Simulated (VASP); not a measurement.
# WC (P-6m2) in VASP: single point with r2SCAN

Aim: the single point of WC with r2SCAN.

All numbers are computed with VASP 6.6.1; they aren't measurements. Logs are shortened: lines on timing, memory, paths and dates and some standing lists are left out, and cuts for length are marked.

**1. The cell of the first run**

It takes space group P-6m2 (No. 187, hexagonal). Conventional cell: a = 2.919 Å, b = 2.919 Å, c = 2.849 Å, α = 90.00°, β = 90.00°, γ = 120.00°. W (site symmetry -6m2) has 6 C at 2.21 Å and 8 W at 2.85 to 2.92 Å within 3.0 Å. C (site symmetry -6m2) has 6 W at 2.21 Å and 8 C at 2.85 to 2.92 Å within 3.0 Å.

**2. Single point, r2SCAN**

POSCAR reads:

```
WC
1.0
    2.9191585100      0.0000000000      0.0000000000
   -1.4595792600      2.5280674100      0.0000000000
    0.0000000000      0.0000000000      2.8490600300
W C
1 1
Direct
    0.0000000000      0.0000000000      0.0000000000
    0.6666700000      0.3333300000      0.5000000000
```

INCAR.step1 reads:

```
SYSTEM = WC
ALGO     = Normal         ! electronic algorithm
EDIFF    = 1E-5           ! SCF threshold, eV
ENCUT    = 660            ! plane-wave cutoff, eV
GGA      = PE             ! functional
GGA_COMPAT= .FALSE.      
ISMEAR   = 1              ! smearing method
LASPH    = .TRUE.         ! aspherical terms in the spheres
LCHARG   = .FALSE.        ! write CHGCAR
LREAL    = .FALSE.        ! projectors in reciprocal space
LWAVE    = .TRUE.         ! write WAVECAR
NBANDS   = 16             ! bands
NELM     = 120            ! most SCF steps
PREC     = Accurate       ! precision mode
SIGMA    = 0.02           ! smearing width, eV
```

INCAR.step2 reads:

```
SYSTEM = WC
ALGO     = Normal         ! electronic algorithm
EDIFF    = 1E-6           ! SCF threshold, eV
ENCUT    = 660            ! plane-wave cutoff, eV
GGA_COMPAT= .FALSE.      
ISIF     = 2              ! what is computed and relaxed
ISMEAR   = 1              ! smearing method
ISTART   = 1            
LASPH    = .TRUE.         ! aspherical terms in the spheres
LCHARG   = .TRUE.         ! write CHGCAR
LELF     = .TRUE.         ! ELF
LMIXTAU  = .TRUE.       
LREAL    = .FALSE.        ! projectors in reciprocal space
LVHAR    = .TRUE.       
LWAVE    = .FALSE.        ! write WAVECAR
METAGGA  = R2SCAN         ! meta-GGA
NBANDS   = 16             ! bands
NELM     = 120            ! most SCF steps
PREC     = Accurate       ! precision mode
SIGMA    = 0.02           ! smearing width, eV
```

KPOINTS reads:

```
k-points
0
G
  7 7 6
  0 0 0
```

Potentials or basis: VASP PAW PBE potentials, release 64 (W_sv, C).

Command:

```console
> cat potpaw_PBE.64/W_sv/POTCAR potpaw_PBE.64/C/POTCAR > POTCAR
> cp INCAR.step1 INCAR
> mpirun -np 1 vasp_std > vasp.out
> cp INCAR.step2 INCAR
> mpirun -np 1 vasp_std > vasp.out
```

OUTCAR:

```text
SYSTEM = WC
   EDIFF = 1E-6
   ENCUT = 660
   ISIF = 2
   ISMEAR = 1
   ISTART = 1
   LASPH = .TRUE.
   LREAL = .FALSE.
   METAGGA = R2SCAN
   NELM = 120
   PREC = Accurate

 ion  position               nearest neighbor table
   1  0.000  0.000  0.000-   2 2.21   2 2.21   2 2.21   2 2.21   2 2.21   2 2.21
   2  0.667  0.333  0.500-   1 2.21   1 2.21   1 2.21   1 2.21   1 2.21   1 2.21

  LATTYP: Found a hexagonal cell.
 ALAT       =     2.9191585100
 C/A-ratio  =     0.9759867511

  Lattice vectors:

 A1 = (   2.9191585100,   0.0000000000,   0.0000000000)
 A2 = (  -1.4595792600,   2.5280674100,   0.0000000000)
 A3 = (   0.0000000000,   0.0000000000,   2.8490600300)

Analysis of symmetry for initial positions (statically):
=====================================================================
 Subroutine PRICEL returns:
 Original cell was already a primitive cell.

 Routine SETGRP: Setting up the symmetry group for a
 hexagonal supercell.

 Subroutine GETGRP returns: Found  4 space group operations
 (whereof  4 operations were pure point group operations)
 out of a pool of 24 trial point group operations.

The static configuration has the point symmetry C_2v.

Analysis of symmetry for dynamics (positions and initial velocities):
=====================================================================
 Subroutine PRICEL returns:
 Original cell was already a primitive cell.

 Routine SETGRP: Setting up the symmetry group for a
 hexagonal supercell.

 Subroutine GETGRP returns: Found  4 space group operations
 (whereof  4 operations were pure point group operations)
 out of a pool of 24 trial point group operations.

The dynamic configuration has the point symmetry C_2v.

 Subroutine INISYM returns: Found  4 space group operations
 (whereof  4 operations are pure point group operations),
 and found     1 'primitive' translations

----------------------------------------------------------------------------------------

                                     Primitive cell

  volume of cell :      21.0256

  direct lattice vectors                    reciprocal lattice vectors
     2.919158510  0.000000000  0.000000000     0.342564474  0.197779537  0.000000000
    -1.459579260  2.528067410  0.000000000     0.000000000  0.395559073  0.000000000
     0.000000000  0.000000000  2.849060030     0.000000000  0.000000000  0.350992955

  length of vectors
     2.919158510  2.919160230  2.849060030     0.395559306  0.395559073  0.350992955

  position of ions in fractional coordinates (direct lattice)
     0.000000000  0.000000000  0.000000000
     0.666670000  0.333330000  0.500000000

  ion indices of the primitive-cell ions
   primitive index   ion index
                 1           1
                 2           2

----------------------------------------------------------------------------------------

 KPOINTS: k-points

Automatic generation of k-mesh.
 Grid dimensions read from file:
 generate k-points for:    7    7    6

 Generating k-lattice:

  Cartesian coordinates                     Fractional coordinates (reciprocal lattice)
     0.048937782  0.028254220  0.000000000     0.142857143  0.000000000  0.000000000
     0.000000000  0.056508439  0.000000000     0.000000000  0.142857143  0.000000000
     0.000000000  0.000000000  0.058498826     0.000000000  0.000000000  0.166666667

  Length of vectors
     0.056508472  0.056508439  0.058498826

  Shift w.r.t. Gamma in fractional coordinates (k-lattice)
     0.000000000  0.000000000  0.000000000

 Subroutine IBZKPT returns following result:
 ===========================================

 Found     64 irreducible k-points:

 Following reciprocal coordinates:
            Coordinates               Weight
  0.000000  0.000000  0.000000      1.000000
  0.142857 -0.000000  0.000000      4.000000
 -0.142857  0.142857  0.000000      2.000000
  0.285714 -0.000000  0.000000      4.000000
 -0.285714  0.285714  0.000000      2.000000
  0.428571  0.000000  0.000000      4.000000
[... 16 lines left out ...]
 -0.428571  0.428571  0.166667      4.000000
  0.142857  0.142857  0.166667      4.000000
 [... further k-points ...]
   k-points           NKPTS =     64   k-points in BZ     NKDIM =     64   number of bands    NBANDS=     16
   number of dos      NEDOS =    301   number of ions     NIONS =      2
   total plane-waves  NPLWV =  13824
   dimension x,y,z NGX =    24 NGY =   24 NGZ =   24
   dimension x,y,z NGXF=    48 NGYF=   48 NGZF=   48
   ions per type =               1   1
   NGX,Y,Z   is equivalent  to a cutoff of  13.67, 13.67, 14.00 a.u.
   NGXF,Y,Z  is equivalent  to a cutoff of  27.34, 27.34, 28.01 a.u.
 SYSTEM =  WC
   PREC   = accura    normal or accurate (medium, high low for compatibility)
   ISTART =      1    job   : 0-new  1-cont  2-samecut
   ICHARG =      0    charge: 1-file 2-atom 10-const
   ISPIN  =      1    spin polarized calculation?
   LNONCOLLINEAR =      F non collinear calculations
   LSORBIT =      F    spin-orbit coupling
   LASPH  =      T    aspherical Exc in radial PAW
   ENCUT  =  660.0 eV  48.51 Ry    6.96 a.u.   6.11  6.11  5.97*2*pi/ulx,y,z
   NELM   =    120;   NELMIN=  2; NELMDL=  0     # of ELM steps
   EDIFF  = 0.1E-05   stopping-criterion for ELM
   LREAL  =      F    real-space projection
   EDIFFG = 0.1E-04   stopping-criterion for IOM
   NSW    =      0    number of steps for IOM
   IBRION =     -1    ionic relax: 0-MD 1-quasi-New 2-CG
   NFREE  =      0    steps in history (QN), initial steepest desc. (CG)
   ISIF   =      2    stress and relaxation
   ISYM   =      2    0-nonsym 1-usesym 2-fastsym
   POTIM  = 0.5000    time-step for ionic-motion
   TEBEG  =    0.0;   TEEND  =   0.0 temperature during run
   PSTRESS=    0.0 pullay stress
   NELECT =      18.0000    total number of electrons
   NUPDOWN=      -1.0000    fix difference up-down
   EMIN   =  10.00;   EMAX   =-10.00  energy-range for DOS
   EFERMI =   0.00;   METHOD = LEGACY
   ISMEAR =     1;   SIGMA  =   0.02  broadening in eV -4-tet -1-fermi 0-gaus
   EFERMI_NEDOS =   21; number of points for ismear=-14 and -15
   IALGO  =     38    algorithm
   IMIX   =      4    mixing-type and parameters
     AMIX     =   0.40;   BMIX     =  1.00
     AMIX_MAG =   1.60;   BMIX_MAG =  1.00
  volume/ion in A,a.u.               =      10.51        70.94
  Fermi-wavevector in a.u.,A,eV,Ry     =   1.554472  2.937527 32.876907  2.416385
  Thomas-Fermi vector in A             =   2.658554
   LORBIT       =      0    0 simple, 1 ext, 2 COOP (PROOUT), +10 PAW based schemes
   METAGGA = R2SCAN    functional components
   LHFCALC =     F    Hartree Fock is set to
   AEXX    =    0.0000 exact exchange contribution
   IVDW    =     0    specifies the selected vdW correction
   LEPSILON=     F    determine dielectric tensor
   LRPA    =     F    only Hartree local field effects (RPA)
 non-spin polarized calculation
 Methfessel and Paxton  Order N= 1 SIGMA  =   0.02
  energy-cutoff  :      660.00
  volume of cell :       21.03
 maximum number of plane-waves:       825
   NGX = 13   NGY = 13   NGZ = 11

 number of electron      18.0000000 magnetization

 Free energy of the ion-electron system (eV)
  ---------------------------------------------------
  ext. energy  EPLUGINS =         0.00000000
  ---------------------------------------------------
  free energy    TOTEN  =       -61.60817809 eV

  energy without entropy =      -61.60811954  energy(sigma->0) =      -61.60815857

 E-fermi :  10.9191     XC(G=0): -14.8878

 val. band max:       10.9103650961   @ k =   0.1429  -0.0000   0.5000
 cond. band min:      11.0391849210   @ k =   0.1429  -0.0000   0.3333
 fundamental gap:      0.1288198248
 Fermi energy:        10.9190888152

 k-point     1 :       0.0000    0.0000    0.0000
  band No.  band energies     occupation
      1     -65.1978      2.00000
      2     -28.5181      2.00000
      3     -28.3954      2.00000
      4     -28.3954      2.00000
      5      -4.3668      2.00000
      6       6.3572      2.00000
[... 8 lines left out ...]
     15      25.9076      0.00000
     16      28.2375      0.00000

 k-point     2 :       0.1429   -0.0000    0.0000
  band No.  band energies     occupation
      1     -65.1862      2.00000
      2     -28.5579      2.00000
      3     -28.4970      2.00000
      4     -28.4322      2.00000
      5      -3.8413      2.00000
      6       6.1875      2.00000
[... 8 lines left out ...]
     15      25.2669      0.00000
     16      29.3620      0.00000

 k-point     3 :      -0.1429    0.1429    0.0000
  band No.  band energies     occupation
      1     -65.1862      2.00000
      2     -28.5579      2.00000
      3     -28.4970      2.00000
      4     -28.4323      2.00000
      5      -3.8413      2.00000
      6       6.1875      2.00000
[... 8 lines left out ...]
     15      25.2670      0.00000
     16      29.3619      0.00000

 k-point     4 :       0.2857   -0.0000    0.0000
  band No.  band energies     occupation
      1     -65.1601      2.00000
      2     -28.9101      2.00000
      3     -28.5141      2.00000
      4     -28.4495      2.00000
      5      -2.5306      2.00000
      6       4.7344      2.00000
[... 8 lines left out ...]
     15      26.0646      0.00000
     16      29.0977      0.00000

 k-point     5 :      -0.2857    0.2857    0.0000
  band No.  band energies     occupation
      1     -65.1601      2.00000
      2     -28.9101      2.00000
      3     -28.5141      2.00000
      4     -28.4495      2.00000
      5      -2.5306      2.00000
      6       4.7344      2.00000
[... 8 lines left out ...]
     15      26.0647      0.00000
     16      29.0977      0.00000

 k-point     6 :       0.4286    0.0000    0.0000
  band No.  band energies     occupation
      1     -65.1392      2.00000
      2     -29.1806      2.00000
      3     -28.5787      2.00000
      4     -28.4110      2.00000
      5      -1.2251      2.00000
      6       3.6636      2.00000
[... 8 lines left out ...]
     15      24.9122      0.00000
     16      29.3043      0.00000
[... 267 lines left out ...]
 k-point    21 :      -0.2857    0.2857    0.1667
  band No.  band energies     occupation
      1     -65.1496      2.00000
      2     -28.8863      2.00000
      3     -28.6335      2.00000
      4     -28.4953      2.00000
      5      -2.1079      2.00000
      6       4.8393      2.00000
[... 8 lines left out ...]
     15      24.9769      0.00000
     16      29.0169      0.00000

 k-point    22 :       0.4286    0.0000    0.1667
  band No.  band energies     occupation
      1     -65.1288      2.00000
      2     -29.1524      2.00000
      3     -28.5899      2.00000
      4     -28.5589      2.00000
      5      -1.0568      2.00000
      6       3.5941      2.00000
[... 8 lines left out ...]
     15      24.5964      0.00000
     16      28.9207      0.00000

 k-point    23 :      -0.4286    0.4286    0.1667
  band No.  band energies     occupation
      1     -65.1288      2.00000
      2     -29.1524      2.00000
      3     -28.5899      2.00000
      4     -28.5589      2.00000
      5      -1.0567      2.00000
      6       3.5941      2.00000
[... 8 lines left out ...]
     15      24.5964      0.00000
     16      28.9207      0.00000

 k-point    24 :       0.1429    0.1429    0.1667
  band No.  band energies     occupation
      1     -65.1568      2.00000
      2     -28.7705      2.00000
      3     -28.6476      2.00000
      4     -28.4965      2.00000
      5      -2.4279      2.00000
      6       5.6052      2.00000
[... 8 lines left out ...]
     15      24.8440      0.00000
     16      29.4875      0.00000

 [... further k-points ...]

------------------------ aborting loop because EDIFF is reached ----------------------------------------

  FORCE on cell =-STRESS in cart. coord.  units (eV):
  Direction    XX          YY          ZZ          XY          YZ          ZX
  --------------------------------------------------------------------------------------
  -------------------------------------------------------------------------------------
  Total       -0.1287781     -0.1288091     -0.4633066     -0.0000267      0.0000000      0.0000000
  in kB       -9.8130676     -9.8154285    -35.3045882     -0.0020313      0.0000000      0.0000000
  external PRESSURE =     -18.3110281 kB  Pullay stress =       0.0000000 kB

 VOLUME and BASIS-vectors are now :
 -----------------------------------------------------------------------------
  energy-cutoff  :      660.00
  volume of cell :       21.03
      direct lattice vectors                 reciprocal lattice vectors
     2.919158510  0.000000000  0.000000000     0.342564474  0.197779537  0.000000000
    -1.459579260  2.528067410  0.000000000     0.000000000  0.395559073  0.000000000
     0.000000000  0.000000000  2.849060030     0.000000000  0.000000000  0.350992955

 POSITION                                       TOTAL-FORCE (eV/Angst)
 -----------------------------------------------------------------------------------
      0.00000      0.00000      0.00000         0.000237     -0.000137      0.000000
      1.45959      0.84268      1.42453        -0.000237      0.000137      0.000000
 -----------------------------------------------------------------------------------
    total drift:                                0.000003      0.000005      0.000000

  FREE ENERGIE OF THE ION-ELECTRON SYSTEM (eV)
  ---------------------------------------------------
  free  energy   TOTEN  =       -61.6081780874 eV

  energy  without entropy=      -61.6081195423  energy(sigma->0) =      -61.60815857
```

Run time: 82 s. Hardware: 1 thread of Intel Xeon 8481C, shared host; peak memory 0.17 GiB.

Results:

* Free energy: -61.6082 eV
* Pressure: -1.8 GPa
* Band gap on the k mesh: zero (bands 9 and 10 overlap by 0.89 eV)

Caveat: the k points lie up to 0.37 Å⁻¹ apart, too coarse for converged energies and pressures of a metal; the PAW data sets were made with another functional, which shifts forces and pressure a little; spin-orbit coupling is left out, which moves the levels of the heavy elements.

The gap in the log of VASP goes by the Fermi energy; the results here count the filled bands.